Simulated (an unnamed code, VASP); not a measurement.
**C2N: VASP beside the unnamed code**

```xyz
6
Lattice="2.3278 0.0000 0.0000 0.1724 2.7908 0.0000 0.6672 1.1284 3.2251" Properties=species:S:1:pos:R:3 pbc="T T T"
C     1.2476    1.7099    2.6398
C     2.3854    2.2155    2.1665
C     0.7820    1.7036    1.0586
C     1.9197    2.2092    0.5854
N     2.7012    3.5871    2.4330
N     0.4661    0.3321    0.7922
```

Alike in both runs: task relaxation of cell and atoms; functional PBE; k mesh 8 × 6 × 6; occupations gaussian, width 0.1 eV; no spin polarisation.

|  | VASP | unnamed code |
| --- | --- | --- |
| version | VASP 6.6.1 | unnamed code |
| potentials or method | VASP PAW PBE potentials, release 64 (C, N), cutoff 600 eV | scalar-relativistic, plane waves, PAW |
| valence electrons in the cell | 26 | 26 |

The unnamed code gave:

| Property | Result |
| --- | --- |
| gap on the k mesh at the Fermi level, each at its own relaxed structure (eV) | 0.42 |
| relaxed volume (Å³/atom) | 6.31 |
| relaxed cell length with the largest relative difference (Å) | 3.656 |

Task: Which values does VASP return?

Result: gap on the k mesh at the Fermi level, each at its own relaxed structure (eV): 0.62; relaxed volume (Å³/atom): 6.10; relaxed cell length with the largest relative difference (Å): 3.590.

Noted on VASP's run: the volume moved by over 15 %.

Run times:

|  | VASP | unnamed code |
| --- | --- | --- |
| wall time | not given | 156 s |
| run on | 1 core | 1 thread |
| processor | Intel Xeon 6975P-C (Granite Rapids) | Arm Neoverse V1 |
| launch command | `mpirun -np 1 vasp_std > vasp.out` | `dft run input.yaml --threads 1 --pin off --max-ram 2560MiB --backend cpu --events-out ev --progress --plain --runs-dir out` |

Each run was timed once on a shared host, so it is rough. The unnamed code's time covers its whole relaxation, of 30 steps. The unnamed code was a development build. These times show the scale of the cost.
